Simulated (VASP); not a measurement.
# Ho2O (I4/mcm) in VASP: single point with PBE

Aim: the single point of Ho2O with PBE.

Everything below comes from runs of VASP 6.6.1. Logs are shortened: lines on timing, memory, paths and dates and some standing lists are left out, and cuts for length are marked.

## (1) The cell of the first run

It takes space group I4/mcm (No. 140, tetragonal). Conventional cell: a = 6.161 Å, b = 6.161 Å, c = 5.682 Å, α = 90.00°, β = 90.00°, γ = 90.00°. Within 3.6 Å of Ho (site symmetry m2m) lie 4 O at 2.68 Å and 11 Ho at 3.07 to 3.58 Å. Within 3.5 Å of O (site symmetry 422) lie 8 Ho at 2.68 Å and 2 O at 2.84 Å.

The cell was built from a structure type or drawn by symmetry, and may not be a known phase.

## (2) Single point, PBE

Contents of INCAR:

```
PREC = Accurate ; ENCUT = 600
EDIFF = 1E-6 ; ISMEAR = 0
SIGMA = 0.2 ; LREAL = False
LASPH = True ; NELM = 200
ALGO = Normal ; ISIF = 2
LWAVE = False ; LCHARG = False
GGA = PE ; NBANDS = 33
GGA_COMPAT = False ; LMAXMIX = 6
```

Contents of KPOINTS:

```
regular mesh
0
Gamma
  4 4 4
```

Contents of POSCAR:

```
Ho2O
1.0
   -3.0806241709      3.0806241709      2.8411146868
    3.0806241709     -3.0806241709      2.8411146868
    3.0806241709      3.0806241709     -2.8411146868
Ho O
4 2
Direct
    0.6763478687      0.1763478687      0.8526957374
    0.1763478687      0.3236521313      0.5000000000
    0.3236521313      0.8236521313      0.1473042626
    0.8236521313      0.6763478687      0.5000000000
    0.2500000000      0.2500000000      0.0000000000
    0.7500000000      0.7500000000      0.0000000000
```

Potentials or basis: VASP PAW PBE potentials, release 64 (Ho_3, O), 4f in core.

Launch:

```sh
> cat potpaw_PBE.64/Ho_3/POTCAR potpaw_PBE.64/O/POTCAR > POTCAR
> mpirun -np 1 vasp_std > vasp.out
```

OUTCAR:

```text
PREC = Accurate
   ENCUT = 600
   EDIFF = 1E-6
   ISMEAR = 0
   LREAL = False
   LASPH = True
   NELM = 200
   ISIF = 2
   GGA = PE

 ion  position               nearest neighbor table
   1  0.676  0.176  0.853-   5 2.68   6 2.68   5 2.68   6 2.68   3 3.07   3 3.12   3 3.12   2 3.21
                             4 3.21   4 3.21   2 3.21   4 3.58   2 3.58   2 3.58   4 3.58
   2  0.176  0.324  0.500-   6 2.68   5 2.68   5 2.68   6 2.68   4 3.07   4 3.12   4 3.12   3 3.21
                             1 3.21   3 3.21   1 3.21   1 3.58   3 3.58   1 3.58   3 3.58
   3  0.324  0.824  0.147-   5 2.68   6 2.68   5 2.68   6 2.68   1 3.07   1 3.12   1 3.12   2 3.21
                             4 3.21   4 3.21   2 3.21   4 3.58   2 3.58   4 3.58   2 3.58
   4  0.824  0.676  0.500-   5 2.68   6 2.68   6 2.68   5 2.68   2 3.07   2 3.12   2 3.12   1 3.21
                             1 3.21   3 3.21   3 3.21   3 3.58   1 3.58   1 3.58   3 3.58
   5  0.250  0.250  0.000-   4 2.68   3 2.68   1 2.68   2 2.68   3 2.68   2 2.68   4 2.68   1 2.68

   6  0.750  0.750  0.000-   3 2.68   2 2.68   1 2.68   3 2.68   4 2.68   4 2.68   1 2.68   2 2.68

  LATTYP: Found a body centered tetragonal cell.
 ALAT       =     6.1612483418
 C/A-ratio  =     0.9222529362

  Lattice vectors:

 A1 = (  -3.0806241709,   3.0806241709,   2.8411146868)
 A2 = (   3.0806241709,  -3.0806241709,   2.8411146868)
 A3 = (   3.0806241709,   3.0806241709,  -2.8411146868)

Analysis of symmetry for initial positions (statically):
=====================================================================
 Subroutine PRICEL returns:
 Original cell was already a primitive cell.

 Routine SETGRP: Setting up the symmetry group for a
 body centered tetragonal supercell.

 Subroutine GETGRP returns: Found 16 space group operations
 (whereof  8 operations were pure point group operations)
 out of a pool of 16 trial point group operations.

The static configuration has the point symmetry C_4h.
 The point group associated with its full space group is D_4h.

Analysis of symmetry for dynamics (positions and initial velocities):
=====================================================================
 Subroutine PRICEL returns:
 Original cell was already a primitive cell.

 Routine SETGRP: Setting up the symmetry group for a
 body centered tetragonal supercell.

 Subroutine GETGRP returns: Found 16 space group operations
 (whereof  8 operations were pure point group operations)
 out of a pool of 16 trial point group operations.

The dynamic configuration has the point symmetry C_4h.
 The point group associated with its full space group is D_4h.

 Subroutine INISYM returns: Found 16 space group operations
 (whereof  8 operations are pure point group operations),
 and found     1 'primitive' translations

----------------------------------------------------------------------------------------

                                     Primitive cell

  volume of cell :     107.8515

  direct lattice vectors                    reciprocal lattice vectors
    -3.080624171  3.080624171  2.841114687     0.000000000  0.162304771  0.175987264
     3.080624171 -3.080624171  2.841114687     0.162304771  0.000000000  0.175987264
     3.080624171  3.080624171 -2.841114687     0.162304771  0.162304771  0.000000000

  length of vectors
     5.201194404  5.201194404  5.201194404     0.239404168  0.239404168  0.229533608

  position of ions in fractional coordinates (direct lattice)
     0.676347869  0.176347869  0.852695737
     0.176347869  0.323652131  0.500000000
     0.323652131  0.823652131  0.147304263
     0.823652131  0.676347869  0.500000000
     0.250000000  0.250000000  0.000000000
     0.750000000  0.750000000  0.000000000

  ion indices of the primitive-cell ions
   primitive index   ion index
                 1           1
                 2           2
                 3           3
                 4           4
                 5           5
                 6           6

----------------------------------------------------------------------------------------

 KPOINTS: regular mesh

Automatic generation of k-mesh.
 Grid dimensions read from file:
 generate k-points for:    4    4    4

 Generating k-lattice:

  Cartesian coordinates                     Fractional coordinates (reciprocal lattice)
     0.000000000  0.040576193  0.043996816     0.250000000  0.000000000 -0.000000000
     0.040576193  0.000000000  0.043996816     0.000000000  0.250000000 -0.000000000
     0.040576193  0.040576193  0.000000000     0.000000000  0.000000000  0.250000000

  Length of vectors
     0.059851042  0.059851042  0.057383402

  Shift w.r.t. Gamma in fractional coordinates (k-lattice)
     0.000000000  0.000000000  0.000000000

 Subroutine IBZKPT returns following result:
 ===========================================

 Found     13 irreducible k-points:

 Following reciprocal coordinates:
            Coordinates               Weight
  0.000000  0.000000  0.000000      1.000000
  0.250000  0.000000 -0.000000      8.000000
  0.500000  0.000000 -0.000000      4.000000
  0.250000  0.250000 -0.000000      8.000000
  0.500000  0.250000 -0.000000     16.000000
 -0.250000  0.250000  0.000000      4.000000
  0.500000  0.500000 -0.000000      2.000000
  0.250000  0.250000  0.250000      2.000000
 -0.250000  0.250000  0.250000      4.000000
  0.500000  0.500000  0.250000      4.000000
 -0.250000  0.500000  0.250000      8.000000
 -0.250000 -0.250000  0.250000      2.000000
  0.500000  0.500000  0.500000      1.000000
   k-points           NKPTS =     13   k-points in BZ     NKDIM =     13   number of bands    NBANDS=     33
   number of dos      NEDOS =    301   number of ions     NIONS =      6
   total plane-waves  NPLWV =  74088
   dimension x,y,z NGX =    42 NGY =   42 NGZ =   42
   dimension x,y,z NGXF=    84 NGYF=   84 NGZF=   84
   ions per type =               4   2
   NGX,Y,Z   is equivalent  to a cutoff of  13.42, 13.42, 13.42 a.u.
   NGXF,Y,Z  is equivalent  to a cutoff of  26.85, 26.85, 26.85 a.u.
 SYSTEM =  unknown system
   PREC   = accura    normal or accurate (medium, high low for compatibility)
   ISTART =      0    job   : 0-new  1-cont  2-samecut
   ICHARG =      2    charge: 1-file 2-atom 10-const
   ISPIN  =      1    spin polarized calculation?
   LNONCOLLINEAR =      F non collinear calculations
   LSORBIT =      F    spin-orbit coupling
   LASPH  =      T    aspherical Exc in radial PAW
   ENCUT  =  600.0 eV  44.10 Ry    6.64 a.u.  10.39 10.39 10.39*2*pi/ulx,y,z
   NELM   =    200;   NELMIN=  2; NELMDL= -5     # of ELM steps
   EDIFF  = 0.1E-05   stopping-criterion for ELM
   LREAL  =      F    real-space projection
   EDIFFG = 0.1E-04   stopping-criterion for IOM
   NSW    =      0    number of steps for IOM
   IBRION =     -1    ionic relax: 0-MD 1-quasi-New 2-CG
   NFREE  =      0    steps in history (QN), initial steepest desc. (CG)
   ISIF   =      2    stress and relaxation
   ISYM   =      2    0-nonsym 1-usesym 2-fastsym
   POTIM  = 0.5000    time-step for ionic-motion
   TEBEG  =    0.0;   TEEND  =   0.0 temperature during run
   PSTRESS=    0.0 pullay stress
   NELECT =      48.0000    total number of electrons
   NUPDOWN=      -1.0000    fix difference up-down
   EMIN   =  10.00;   EMAX   =-10.00  energy-range for DOS
   EFERMI =   0.00;   METHOD = LEGACY
   ISMEAR =     0;   SIGMA  =   0.20  broadening in eV -4-tet -1-fermi 0-gaus
   EFERMI_NEDOS =   21; number of points for ismear=-14 and -15
   IALGO  =     38    algorithm
   IMIX   =      4    mixing-type and parameters
     AMIX     =   0.40;   BMIX     =  1.00
     AMIX_MAG =   1.60;   BMIX_MAG =  1.00
  volume/ion in A,a.u.               =      17.98       121.30
  Fermi-wavevector in a.u.,A,eV,Ry     =   1.249913  2.361993 21.256150  1.562283
  Thomas-Fermi vector in A             =   2.383932
   LORBIT       =      0    0 simple, 1 ext, 2 COOP (PROOUT), +10 PAW based schemes
   GGA     = PE    functional components
   LHFCALC =     F    Hartree Fock is set to
   AEXX    =    0.0000 exact exchange contribution
   IVDW    =     0    specifies the selected vdW correction
   LEPSILON=     F    determine dielectric tensor
   LRPA    =     F    only Hartree local field effects (RPA)
 non-spin polarized calculation
 Gauss-broadening in eV      SIGMA  =   0.20
  energy-cutoff  :      600.00
  volume of cell :      107.85
 maximum number of plane-waves:      3627
 NGX is ok and might be reduce to    42
   NGX = 21   NGY = 21   NGZ = 21

 number of electron      47.9999997 magnetization

 Free energy of the ion-electron system (eV)
  ---------------------------------------------------
  ext. energy  EPLUGINS =         0.00000000
  ---------------------------------------------------
  free energy    TOTEN  =       -35.94289619 eV

  energy without entropy =      -35.82923623  energy(sigma->0) =      -35.88606621

 E-fermi :   4.7461     XC(G=0): -11.2088

 val. band max:        4.7422322590   @ k =   0.5000   0.2500  -0.0000
 cond. band min:       4.7541901804   @ k =   0.5000   0.5000   0.2500
 fundamental gap:      0.0119579214
 Fermi energy:         4.7461112837

 k-point     1 :       0.0000    0.0000    0.0000
  band No.  band energies     occupation
      1     -19.5359      2.00000
      2     -19.4993      2.00000
      3     -19.4993      2.00000
      4     -19.3850      2.00000
      5     -19.3850      2.00000
      6     -19.3206      2.00000
[... 25 lines left out ...]
     32       8.2738      0.00000
     33       8.7466      0.00000

 k-point     2 :       0.2500    0.0000   -0.0000
  band No.  band energies     occupation
      1     -19.6179      2.00000
      2     -19.5778      2.00000
      3     -19.5112      2.00000
      4     -19.3107      2.00000
      5     -19.2775      2.00000
      6     -19.1431      2.00000
[... 25 lines left out ...]
     32       8.2532      0.00000
     33       9.0907      0.00000
[... 358 lines left out ...]
     32       7.9448      0.00000
     33       8.9305      0.00000

 k-point    13 :       0.5000    0.5000    0.5000
  band No.  band energies     occupation
      1     -19.9118      2.00000
      2     -19.7911      2.00000
      3     -19.5962      2.00000
      4     -19.2849      2.00000
      5     -19.2431      2.00000
      6     -19.2431      2.00000
[... 25 lines left out ...]
     32       7.2514      0.00000
     33       8.8141      0.00000

------------------------ aborting loop because EDIFF is reached ----------------------------------------

  FORCE on cell =-STRESS in cart. coord.  units (eV):
  Direction    XX          YY          ZZ          XY          YZ          ZX
  --------------------------------------------------------------------------------------
  -------------------------------------------------------------------------------------
  Total        0.0279751      0.0279751      0.0387772      0.0000000     -0.0000000      0.0000000
  in kB        0.4155820      0.4155820      0.5760510      0.0000000     -0.0000000      0.0000000
  external PRESSURE =       0.4690716 kB  Pullay stress =       0.0000000 kB

 VOLUME and BASIS-vectors are now :
 -----------------------------------------------------------------------------
  energy-cutoff  :      600.00
  volume of cell :      107.85
      direct lattice vectors                 reciprocal lattice vectors
    -3.080624171  3.080624171  2.841114687     0.000000000  0.162304771  0.175987264
     3.080624171 -3.080624171  2.841114687     0.162304771  0.000000000  0.175987264
     3.080624171  3.080624171 -2.841114687     0.162304771  0.162304771  0.000000000

 POSITION                                       TOTAL-FORCE (eV/Angst)
 -----------------------------------------------------------------------------------
      1.08652      4.16715      0.00000         0.021639      0.021639     -0.000000
      1.99410      1.08652      0.00000        -0.021639      0.021639      0.000000
      1.99410     -1.08652      2.84111        -0.021639     -0.021639      0.000000
      1.08652      1.99410      2.84111         0.021639     -0.021639     -0.000000
      0.00000      0.00000      1.42056        -0.000000      0.000000     -0.000000
      0.00000      0.00000      4.26167         0.000000      0.000000     -0.000000
 -----------------------------------------------------------------------------------
    total drift:                               -0.000000     -0.000000      0.000000

  FREE ENERGIE OF THE ION-ELECTRON SYSTEM (eV)
  ---------------------------------------------------
  free  energy   TOTEN  =       -35.9428961906 eV

  energy  without entropy=      -35.8292362313  energy(sigma->0) =      -35.88606621
```

It took 61 s on 1 thread of Intel Xeon Platinum 8488C (Sapphire Rapids), shared host; peak memory 0.28 GiB.

What came out:

| Property | Result |
| --- | --- |
| Free energy | -35.9429 eV |
| Pressure | 0.0 GPa |
| Largest force | 0.031 eV/Å |
| Band gap on the k mesh | zero (bands 24 and 25 overlap by 0.29 eV) |

Forces on the atoms (eV/Å):
```
Ho   0.022  0.022  0.000
Ho  -0.022  0.022  0.000
Ho  -0.022 -0.022  0.000
Ho   0.022 -0.022  0.000
O    0.000  0.000  0.000
O    0.000  0.000  0.000
```

Levels at points of the mesh, in eV from the Fermi level:
| k point | band 21 | band 22 | band 23 | band 24 | band 25 | band 26 | band 27 | band 28 |
| --- | --- | --- | --- | --- | --- | --- | --- | --- |
| (0.00, 0.00, 0.00) | -2.59 | -1.58 | -0.40 | -0.40 | 0.78 | 0.86 | 1.17 | 1.72 |
| (0.50, 0.00, 0.00) | -1.51 | -1.51 | -0.55 | -0.55 | 0.68 | 0.68 | 1.35 | 1.35 |
| (0.50, 0.50, 0.00) | -1.71 | -1.37 | -0.47 | -0.44 | -0.26 | 1.71 | 2.05 | 2.08 |
| (0.50, 0.50, 0.50) | -1.47 | -0.06 | -0.06 | -0.06 | 0.84 | 1.28 | 1.86 | 1.86 |

Caveat: the k points lie up to 0.38 Å⁻¹ apart; spin-orbit coupling is left out, which moves the levels of the heavy elements; the 4f electrons are frozen in the core, so they carry no moment and show no levels; the run has no spin polarisation. With open d or f shells a metallic result of PBE can be an artefact of self-interaction; +U or a hybrid may open a gap.
